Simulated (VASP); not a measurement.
Here is a VASP 6.6.1 calculation.

Contents of INCAR:

```
PREC     = Accurate       # precision mode
ENCUT    = 520            # plane-wave cutoff, eV
EDIFF    = 1E-6           # SCF threshold, eV
ISMEAR   = 1              # smearing method
SIGMA    = 0.1            # smearing width, eV
LREAL    = F              # projectors in reciprocal space
LASPH    = T              # aspherical terms in the spheres
NELM     = 200            # most SCF steps
ALGO     = Normal         # electronic algorithm
ISIF     = 2              # what is computed and relaxed
LWAVE    = F              # write WAVECAR
LCHARG   = F              # write CHGCAR
LDIPOL   = T            
IDIPOL   = 3            
DIPOL    = 0.5 0.5 0.509
GGA      = PE             # functional
NBANDS   = 113            # bands
GGA_COMPAT= F            
LMAXMIX  = 6              # l up to which the mixer works
NELMDL   = -8
```

Contents of KPOINTS:

```
Automatic mesh
0
Gamma
  4 4 1
```

The input POSCAR:

```
La3Zr2N4O3
1.0
    0.0000000000      6.8458648480      0.0000000000
   -5.9286928692     -3.4229324240      0.0000000000
    0.0000000000      0.0000000000     20.8842752580
O La N Zr
6 6 8 4
Direct
    0.6666666667      0.6666666667      0.3217199035
    0.3333333333      1.0000000000      0.3206253964
    0.0000000000      0.3333333333      0.3045314787
    0.2996635617      0.6162953533      0.4186849196
   -0.0167015417      0.0336697717      0.4186849196
    0.7170379801      0.3500348751      0.4186849196
    0.3197491013      0.3306582528      0.3440545348
    1.0026750806      0.6557575152      0.3440545348
    0.6775758182      1.0135842321      0.3440545348
    0.6666666667      0.6666666667      0.4810903751
    0.3333333333      1.0000000000      0.5180687657
    0.0000000000      0.3333333333      0.4898749905
    1.0000000000      0.3333333333      0.5975630467
    0.9657469732      0.6991889213      0.5526405090
    0.4001086147      0.3675863601      0.5526405090
    0.6341444121      0.9332247186      0.5526405090
    0.3534722461      0.5501330664      0.6786501231
    0.3333333333      1.0000000000      0.6357421956
    0.7832002669      0.4700058463      0.6786501231
    0.8633274870      0.9798610872      0.6786501231
    0.1993332124      0.2240409990      0.6453353726
    0.1092923343      0.6419588801      0.6453353726
    0.6913744532      0.1340001209      0.6453353726
    0.6666666667      0.6666666667      0.6371096359
```

Potentials or basis: VASP PAW PBE potentials, release 64 (O, La, N, Zr_sv).

Command:

```bash
$ cat potpaw_PBE.64/O/POTCAR potpaw_PBE.64/La/POTCAR potpaw_PBE.64/N/POTCAR potpaw_PBE.64/Zr_sv/POTCAR > POTCAR
$ mpirun -np 1 vasp_std > vasp.out
```

Problem. Estimate the largest force.

Solution. 0.069 eV/Å.

Problem. Predict the band gap on the k mesh.

Solution. Zero (filled and empty bands touch).

Forces on the atoms (eV/Å):
```
O    0.000  0.000  0.029
O    0.000  0.000 -0.001
O    0.000  0.000  0.024
O   -0.008 -0.031  0.009
O   -0.023  0.023  0.009
O    0.031  0.008  0.009
La   0.036 -0.005 -0.024
La  -0.014  0.033 -0.024
La  -0.022 -0.028 -0.024
La   0.000  0.000  0.009
La   0.000  0.000 -0.020
La   0.000  0.000  0.005
N    0.000  0.000 -0.043
N   -0.003 -0.012 -0.014
N   -0.009  0.008 -0.014
N    0.012  0.003 -0.014
N   -0.013 -0.025  0.036
N    0.000  0.000 -0.036
N    0.028  0.001  0.036
N   -0.015  0.024  0.036
Zr   0.004  0.041  0.028
Zr  -0.037 -0.017  0.028
Zr   0.034 -0.024  0.028
Zr   0.000  0.000 -0.069
```

Caveat: spin-orbit coupling is left out, which moves the levels of the heavy elements.

Timing: the PBE single point behind this (24 atoms in its input) took 42 min of wall time on one MPI rank of virtual AMD Turin. The host was shared with other jobs, which can slow a run.
